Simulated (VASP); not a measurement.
Input of a VASP 6.6.1 run:

File INCAR:

```
PREC = Accurate
ENCUT = 600
EDIFF = 1E-7
ISMEAR = 0
SIGMA = 0.1
LREAL = F
LASPH = T
NELM = 100
ALGO = Normal
ISIF = 3
LWAVE = F
LCHARG = F
GGA = PE
IBRION = 2
NSW = 80
EDIFFG = -0.025
```

KPOINTS

```
regular mesh
0
Gamma
  2 2 2
```

The input POSCAR:

```
BeZn3Te4
1.0
    6.1007641014     -0.0630666151      0.0501544242
   -0.0630666151      6.0399251968     -0.0548894790
    0.0501544242     -0.0548894790      6.0503789654
Be Zn Te
1 3 4
Direct
    0.0037716967      0.9855856981      0.9997268361
   -0.0013725855      0.4953122829      0.4980932180
    0.4818588123      0.0125163255      0.5124199601
    0.4850733047      0.5071533410      0.0060636185
    0.2218019798      0.2233067220      0.2535634921
    0.7671378078      0.7676840351      0.2422577010
    0.7687488872      0.2360287077      0.7520816118
    0.2729800972      0.7724128878      0.7357935624
```

Potentials or basis: VASP PAW PBE potentials, release 64 (Be, Zn, Te).

Run with:

```sh
$ cat potpaw_PBE.64/Be/POTCAR potpaw_PBE.64/Zn/POTCAR potpaw_PBE.64/Te/POTCAR > POTCAR
$ mpirun -np 1 vasp_std > vasp.out
```

(1) What does it give for the relaxed cell?

(2) What does it give for the space group after relaxing (to 0.1 Å)?

(3) Estimate the band gap on the k mesh.

(4) Estimate the relaxed volume.

## Answers

(1) a = 6.067 Å, b = 6.065 Å, c = 6.064 Å, α = 89.98°, β = 90.08°, γ = 90.00°.

(2) P-43m (No. 215).

(3) 1.55 eV.

(4) 27.89 Å³/atom.

Caveat: the k points lie up to 0.52 Å⁻¹ apart in the final cell; spin-orbit coupling is left out, which moves the levels of the heavy elements.

Run time: the PBE cell relaxation behind this (8 atoms in its input) needed 12 min of wall time on one MPI rank of AMD EPYC 7R13 (Zen 3). The host was shared with other jobs, which can slow a run.
